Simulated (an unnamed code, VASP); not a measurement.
NaHg2 in VASP and in the unnamed code

```
Na Hg
1.0
     4.96096    0.00000    0.00000
    -2.48048    4.29631    0.00000
     0.00000    0.00000    3.08097
Na Hg
1 2
Direct
  0.00000 0.00000 0.00000
  0.33333 0.66667 0.50000
  0.66667 0.33333 0.50000
```

Alike in both runs: task relaxation of cell and atoms; functional LDA; k mesh 12 × 12 × 14; occupations fermi-dirac, width 0.15 eV; no spin polarisation.

|  | VASP | unnamed code |
| --- | --- | --- |
| version | VASP 6.6.1 | unnamed code |
| potentials or method | VASP PAW LDA potentials, release 64 (Na_pv, Hg) | scalar-relativistic, plane waves, PAW |
| plane-wave cutoff (eV) | 600 | 420 |
| valence electrons in the cell | 31 | 49 |

|  | VASP | unnamed code | unnamed code less VASP |
| --- | --- | --- | --- |
| gap on the k mesh at the Fermi level, each at its own relaxed structure (eV) | none | none | - |
| relaxed volume (Å³/atom) | 22.15 | 21.93 | -0.227 |
| relaxed length of the cell vector where the two differ most in proportion (Å) | 4.975 | 4.956 | -0.0185 |

LDA's correlation is that of Perdew and Zunger in VASP and of Perdew and Wang (1992) in the unnamed code. A gap of «none» marks a metal or a gap that the smearing closes. VASP's potentials hold 31 valence electrons a cell and the unnamed code's 49, so a difference there can come from the potentials and not from the codes.

Spin-orbit coupling is off throughout.

How long it took:

- unnamed code: 56 s of wall time on 1 thread of an Arm Neoverse V1, started by `dft run input.yaml --threads 1 --pin off --max-ram 3072MiB --backend cpu --events-out ev --progress --plain --runs-dir out`.

Each time is that of a single run on a shared host, so it is rough. The unnamed code's time covers its whole relaxation, of 4 steps. The unnamed code was a development build. These times show the scale of the cost.
